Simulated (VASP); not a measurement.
# BAs (P1) in VASP: single point with PBE

Aim: the single point of BAs with PBE.

All numbers are computed with VASP 6.6.1; they aren't measurements. Logs are shortened: lines on timing, memory, paths and dates and some standing lists are left out, and cuts for length are marked.

### Step 1. The cell of the first run

The typed cell holds 16 atoms: a = 6.677 Å, b = 6.677 Å, c = 6.677 Å, α = 60.00°, β = 60.00°, γ = 60.00°.

### Step 2. Single point, PBE

Contents of INCAR:

```
ALGO = Normal ; EDIFF = 1E-6
ENCUT = 520 ; GGA = PE
ISIF = 2 ; ISMEAR = -1
LASPH = T ; LCHARG = T
LELF = T ; LREAL = Auto
LVHAR = T ; LWAVE = F
NBANDS = 46 ; NELM = 100
PREC = Accurate ; SIGMA = 0.02
```

Contents of KPOINTS:

```
k-points
0
Gamma
  2 2 2
```

Contents of POSCAR:

```
BAs
1.0
    0.0000000000      4.7213690000      4.7213690000
    4.7213690000      0.0000000000      4.7213690000
    4.7213690000      4.7213690000      0.0000000000
B As
8 8
Direct
   -0.0053534261     -0.0094920562      0.0076260720
    0.0086290650     -0.0126681477      0.4964799405
    0.0018329429      0.5000896986      0.0016702783
    0.0171572059      0.5052099296      0.4887456371
    0.5111809731      0.0196875101     -0.0039236501
    0.4806586818      0.0156842221      0.5005806579
    0.4992307316      0.4861766788     -0.0076940608
    0.5026696706      0.4729469355      0.5096731478
    0.2530254466      0.2530786092      0.2389606701
    0.2502891640      0.2509114412      0.7519851763
    0.2470235857      0.7498508378      0.2534668440
    0.2433820572      0.7481098173      0.7573067261
    0.7526851852      0.2538480894      0.2500570280
    0.7529813916      0.2446781855      0.7510114122
    0.7501960766      0.7485961169      0.2477960312
    0.7492932664      0.7505789105      0.7483914094
```

Potentials or basis: VASP PAW PBE potentials, release 64 (B, As).

Run with:

```bash
$ cat potpaw_PBE.64/B/POTCAR potpaw_PBE.64/As/POTCAR > POTCAR
$ mpirun -np 1 vasp_std > vasp.out
```

OUTCAR:

```text
EDIFF = 1E-6
   ENCUT = 520
   GGA = PE
   ISIF = 2
   ISMEAR = -1
   LASPH = T
   LREAL = Auto
   NELM = 100
   PREC = Accurate

 ion  position               nearest neighbor table
   1  0.995  0.991  0.008-  15 2.30  12 2.33  11 2.35  14 2.35  13 2.39  10 2.44
   2  0.009  0.987  0.496-  11 2.27  12 2.34  16 2.34  13 2.37   9 2.41  14 2.42
   3  0.002  0.500  0.002-   9 2.31  12 2.31  15 2.34  13 2.34  10 2.36  16 2.39
   4  0.017  0.505  0.489-  11 2.24  10 2.35   9 2.37  16 2.39  15 2.40  14 2.48
   5  0.511  0.020  0.996-  14 2.21   9 2.25  15 2.32  10 2.39  16 2.44  11 2.52
   6  0.481  0.016  0.501-  10 2.30   9 2.31  12 2.39  13 2.41  16 2.44  15 2.46
[... 8 lines left out ...]
  15  0.750  0.749  0.248-   1 2.30   5 2.32   3 2.34   4 2.40   6 2.46   8 2.47
  16  0.749  0.751  0.748-   2 2.34   4 2.39   3 2.39   7 2.43   6 2.44   5 2.44

  LATTYP: Found a face centered cubic cell.
 ALAT       =     9.4427380000

  Lattice vectors:

 A1 = (   0.0000000000,   4.7213690000,   4.7213690000)
 A2 = (   4.7213690000,   0.0000000000,   4.7213690000)
 A3 = (   4.7213690000,   4.7213690000,   0.0000000000)

Analysis of symmetry for initial positions (statically):
=====================================================================
 Subroutine PRICEL returns:
 Original cell was already a primitive cell.

 Routine SETGRP: Setting up the symmetry group for a
 face centered cubic supercell.

 Subroutine GETGRP returns: Found  1 space group operations
 (whereof  1 operations were pure point group operations)
 out of a pool of 48 trial point group operations.

The static configuration has the point symmetry C_1 .

Analysis of symmetry for dynamics (positions and initial velocities):
=====================================================================
 Subroutine PRICEL returns:
 Original cell was already a primitive cell.

 Routine SETGRP: Setting up the symmetry group for a
 face centered cubic supercell.

 Subroutine GETGRP returns: Found  1 space group operations
 (whereof  1 operations were pure point group operations)
 out of a pool of 48 trial point group operations.

The dynamic configuration has the point symmetry C_1 .

 Subroutine INISYM returns: Found  1 space group operations
 (whereof  1 operations are pure point group operations),
 and found     1 'primitive' translations

----------------------------------------------------------------------------------------

                                     Primitive cell

  volume of cell :     210.4911

  direct lattice vectors                    reciprocal lattice vectors
     0.000000000  4.721369000  4.721369000    -0.105901487  0.105901487  0.105901487
     4.721369000  0.000000000  4.721369000     0.105901487 -0.105901487  0.105901487
     4.721369000  4.721369000  0.000000000     0.105901487  0.105901487 -0.105901487

  length of vectors
     6.677024073  6.677024073  6.677024073     0.183426757  0.183426757  0.183426757

  position of ions in fractional coordinates (direct lattice)
     0.994646574  0.990507944  0.007626072
     0.008629065  0.987331852  0.496479941
     0.001832943  0.500089699  0.001670278
     0.017157206  0.505209930  0.488745637
     0.511180973  0.019687510  0.996076350
     0.480658682  0.015684222  0.500580658
[... 8 lines left out ...]
     0.750196077  0.748596117  0.247796031
     0.749293266  0.750578911  0.748391409

  ion indices of the primitive-cell ions
   primitive index   ion index
                 1           1
                 2           2
                 3           3
                 4           4
                 5           5
                 6           6
[... 8 lines left out ...]
                15          15
                16          16

----------------------------------------------------------------------------------------

 KPOINTS: k-points

Automatic generation of k-mesh.
 Grid dimensions read from file:
 generate k-points for:    2    2    2

 Generating k-lattice:

  Cartesian coordinates                     Fractional coordinates (reciprocal lattice)
    -0.052950744  0.052950744  0.052950744     0.500000000  0.000000000  0.000000000
     0.052950744 -0.052950744  0.052950744     0.000000000  0.500000000  0.000000000
     0.052950744  0.052950744 -0.052950744     0.000000000  0.000000000  0.500000000

  Length of vectors
     0.091713378  0.091713378  0.091713378

  Shift w.r.t. Gamma in fractional coordinates (k-lattice)
     0.000000000  0.000000000  0.000000000

 Subroutine IBZKPT returns following result:
 ===========================================

 Found      8 irreducible k-points:

 Following reciprocal coordinates:
            Coordinates               Weight
  0.000000  0.000000  0.000000      1.000000
  0.500000  0.000000  0.000000      1.000000
  0.000000  0.500000  0.000000      1.000000
  0.000000  0.000000  0.500000      1.000000
  0.500000  0.500000  0.500000      1.000000
  0.500000  0.500000  0.000000      1.000000
  0.000000  0.500000  0.500000      1.000000
  0.500000  0.000000  0.500000      1.000000
   k-points           NKPTS =      8   k-points in BZ     NKDIM =      8   number of bands    NBANDS=     46
   number of dos      NEDOS =    301   number of ions     NIONS =     16
   total plane-waves  NPLWV = 125000
   dimension x,y,z NGX =    50 NGY =   50 NGZ =   50
   dimension x,y,z NGXF=   100 NGYF=  100 NGZF=  100
   ions per type =               8   8
   NGX,Y,Z   is equivalent  to a cutoff of  12.45, 12.45, 12.45 a.u.
   NGXF,Y,Z  is equivalent  to a cutoff of  24.90, 24.90, 24.90 a.u.
 SYSTEM =  unknown system
   PREC   = accura    normal or accurate (medium, high low for compatibility)
   ISTART =      0    job   : 0-new  1-cont  2-samecut
   ICHARG =      2    charge: 1-file 2-atom 10-const
   ISPIN  =      1    spin polarized calculation?
   LNONCOLLINEAR =      F non collinear calculations
   LSORBIT =      F    spin-orbit coupling
   LASPH  =      T    aspherical Exc in radial PAW
   ENCUT  =  520.0 eV  38.22 Ry    6.18 a.u.  12.41 12.41 12.41*2*pi/ulx,y,z
   NELM   =    100;   NELMIN=  2; NELMDL= -5     # of ELM steps
   EDIFF  = 0.1E-05   stopping-criterion for ELM
   LREAL  =      T    real-space projection
   EDIFFG = 0.1E-04   stopping-criterion for IOM
   NSW    =      0    number of steps for IOM
   IBRION =     -1    ionic relax: 0-MD 1-quasi-New 2-CG
   NFREE  =      0    steps in history (QN), initial steepest desc. (CG)
   ISIF   =      2    stress and relaxation
   ISYM   =      2    0-nonsym 1-usesym 2-fastsym
   POTIM  = 0.5000    time-step for ionic-motion
   TEBEG  =    0.0;   TEEND  =   0.0 temperature during run
   PSTRESS=    0.0 pullay stress
   NELECT =      64.0000    total number of electrons
   NUPDOWN=      -1.0000    fix difference up-down
   EMIN   =  10.00;   EMAX   =-10.00  energy-range for DOS
   EFERMI =   0.00;   METHOD = LEGACY
   ISMEAR =    -1;   SIGMA  =   0.02  broadening in eV -4-tet -1-fermi 0-gaus
   EFERMI_NEDOS =   21; number of points for ismear=-14 and -15
   IALGO  =     38    algorithm
   IMIX   =      4    mixing-type and parameters
     AMIX     =   0.40;   BMIX     =  1.00
     AMIX_MAG =   1.60;   BMIX_MAG =  1.00
  volume/ion in A,a.u.               =      13.16        88.78
  Fermi-wavevector in a.u.,A,eV,Ry     =   1.100838  2.080283 16.488153  1.211845
  Thomas-Fermi vector in A             =   2.237256
   LORBIT       =      0    0 simple, 1 ext, 2 COOP (PROOUT), +10 PAW based schemes
   GGA     = PE    functional components
   LHFCALC =     F    Hartree Fock is set to
   AEXX    =    0.0000 exact exchange contribution
   IVDW    =     0    specifies the selected vdW correction
   LEPSILON=     F    determine dielectric tensor
   LRPA    =     F    only Hartree local field effects (RPA)
 non-spin polarized calculation
  energy-cutoff  :      520.00
  volume of cell :      210.49
 maximum number of plane-waves:      5769
 NGX is ok and might be reduce to    50
   NGX = 25   NGY = 25   NGZ = 25

 number of electron      64.0000000 magnetization

 Free energy of the ion-electron system (eV)
  ---------------------------------------------------
  ext. energy  EPLUGINS =         0.00000000
  ---------------------------------------------------
  free energy    TOTEN  =       -74.30908103 eV

  energy without entropy =      -74.30356537  energy(sigma->0) =      -74.30632320

 E-fermi :   6.3691     XC(G=0): -11.1217

 val. band max:        6.3049024653   @ k =   0.5000   0.5000   0.0000
 cond. band min:       6.4231859910   @ k =   0.0000   0.0000   0.0000
 fundamental gap:      0.1182835257
 Fermi energy:         6.3690610827

 k-point     1 :       0.0000    0.0000    0.0000
  band No.  band energies     occupation
      1      -8.7992      2.00000
      2      -5.4250      2.00000
      3      -5.3828      2.00000
      4      -5.3721      2.00000
      5      -5.3463      2.00000
      6      -4.1480      2.00000
[... 36 lines left out ...]
     43       8.4348      0.00000
     44       9.0056      0.00000

 k-point     2 :       0.5000    0.0000    0.0000
  band No.  band energies     occupation
      1      -7.7518      2.00000
      2      -7.6445      2.00000
      3      -5.2756      2.00000
      4      -5.1092      2.00000
      5      -5.0685      2.00000
      6      -5.0156      2.00000
[... 36 lines left out ...]
     43      10.6455      0.00000
     44      10.6717      0.00000

 k-point     3 :       0.0000    0.5000    0.0000
  band No.  band energies     occupation
      1      -7.7779      2.00000
      2      -7.6153      2.00000
      3      -5.2258      2.00000
      4      -5.2056      2.00000
      5      -5.0992      2.00000
      6      -4.9753      2.00000
[... 36 lines left out ...]
     43      10.6364      0.00000
     44      10.8183      0.00000

 k-point     4 :       0.0000    0.0000    0.5000
  band No.  band energies     occupation
      1      -7.7608      2.00000
      2      -7.6337      2.00000
      3      -5.2405      2.00000
      4      -5.1430      2.00000
      5      -5.0713      2.00000
      6      -5.0255      2.00000
[... 36 lines left out ...]
     43      10.6467      0.00000
     44      10.6553      0.00000

 k-point     5 :       0.5000    0.5000    0.5000
  band No.  band energies     occupation
      1      -7.7811      2.00000
      2      -7.6141      2.00000
      3      -5.1668      2.00000
      4      -5.1577      2.00000
      5      -5.1105      2.00000
      6      -5.0250      2.00000
[... 36 lines left out ...]
     43      10.6725      0.00000
     44      10.7339      0.00000

 k-point     6 :       0.5000    0.5000    0.0000
  band No.  band energies     occupation
      1      -7.4675      2.00000
      2      -7.1817      2.00000
      3      -6.0775      2.00000
      4      -6.0375      2.00000
      5      -5.8510      2.00000
      6      -5.8096      2.00000
[... 36 lines left out ...]
     43       9.9997      0.00000
     44      10.0455      0.00000

 k-point     7 :       0.0000    0.5000    0.5000
  band No.  band energies     occupation
      1      -7.3450      2.00000
      2      -7.3159      2.00000
      3      -6.1330      2.00000
      4      -6.0165      2.00000
      5      -5.8609      2.00000
      6      -5.7609      2.00000
[... 36 lines left out ...]
     43       9.9603      0.00000
     44      10.1817      0.00000

 k-point     8 :       0.5000    0.0000    0.5000
  band No.  band energies     occupation
      1      -7.3552      2.00000
      2      -7.3049      2.00000
      3      -6.1478      2.00000
      4      -5.9985      2.00000
      5      -5.8695      2.00000
      6      -5.7556      2.00000
[... 36 lines left out ...]
     43       9.8673      0.00000
     44      10.2586      0.00000
 [bands above 44 left out]

------------------------ aborting loop because EDIFF is reached ----------------------------------------

  FORCE on cell =-STRESS in cart. coord.  units (eV):
  Direction    XX          YY          ZZ          XY          YZ          ZX
  --------------------------------------------------------------------------------------
  -------------------------------------------------------------------------------------
  Total       -3.8618001     -5.6396550     -2.3591801     -0.0154576      0.1584559      0.3279801
  in kB      -29.3945315    -42.9268767    -17.9571680     -0.1176576      1.2061052      2.4964580
  external PRESSURE =     -30.0928587 kB  Pullay stress =       0.0000000 kB

 VOLUME and BASIS-vectors are now :
 -----------------------------------------------------------------------------
  energy-cutoff  :      520.00
  volume of cell :      210.49
      direct lattice vectors                 reciprocal lattice vectors
     0.000000000  4.721369000  4.721369000    -0.105901487  0.105901487  0.105901487
     4.721369000  0.000000000  4.721369000     0.105901487 -0.105901487  0.105901487
     4.721369000  4.721369000  0.000000000     0.105901487  0.105901487 -0.105901487

 POSITION                                       TOTAL-FORCE (eV/Angst)
 -----------------------------------------------------------------------------------
      4.71256      4.73210      9.37265         0.056812      0.159111     -0.437553
      7.00562      2.38481      4.70230        -0.059928     -0.039694     -0.639665
      2.36899      0.01654      2.36976         0.201099     -0.231457      0.515816
      4.69283      2.38855      2.46629         0.325381     -0.084458      0.306446
      4.79580      7.11632      2.50643        -0.111399     -0.000985      0.154714
      2.43748      4.63279      2.34342         0.118384      0.160566      0.545433
[... 8 lines left out ...]
      4.70433      4.71189      7.07635        -0.020241      0.038543      0.750249
      7.07719      7.07112      7.08145        -0.231533     -0.253334      0.834095
 -----------------------------------------------------------------------------------
    total drift:                                0.004619      0.000284     -0.001604

  FREE ENERGIE OF THE ION-ELECTRON SYSTEM (eV)
  ---------------------------------------------------
  free  energy   TOTEN  =       -74.3090810339 eV

  energy  without entropy=      -74.3035653701  energy(sigma->0) =      -74.30632320
```

Wall time 4.5 min (1 thread of AMD EPYC 7R13, shared host); peak memory 0.33 GiB.

What came out:

| Property | Result |
| --- | --- |
| Free energy | -74.3091 eV |
| Pressure | -3.0 GPa |
| Largest force | 1.111 eV/Å |
| Band gap on the k mesh | zero (band 32 reaches 7.39 eV, above the bottom of band 33 at 6.20 eV) |

Forces on the atoms (eV/Å):
```
B    0.057  0.159 -0.438
B   -0.060 -0.040 -0.640
B    0.201 -0.231  0.516
B    0.325 -0.084  0.306
B   -0.111 -0.001  0.155
B    0.118  0.161  0.545
B   -0.016 -0.152 -0.218
B   -0.054  0.035 -0.250
As  -0.198  0.211  0.976
As  -0.122 -0.043  0.692
As   0.045  0.110 -0.800
As   0.102  0.052 -0.990
As  -0.054  0.026 -1.110
As   0.018  0.013 -0.331
As  -0.020  0.039  0.750
As  -0.232 -0.253  0.834
```

Stress tensor (GPa, compression positive):
```
-2.94 -0.01  0.25
-0.01 -4.29  0.12
 0.25  0.12 -1.80
```

Caveat: the k points lie up to 0.58 Å⁻¹ apart; forces of over 1 eV/Å act on the atoms, so gaps and moduli don't describe the material at rest.
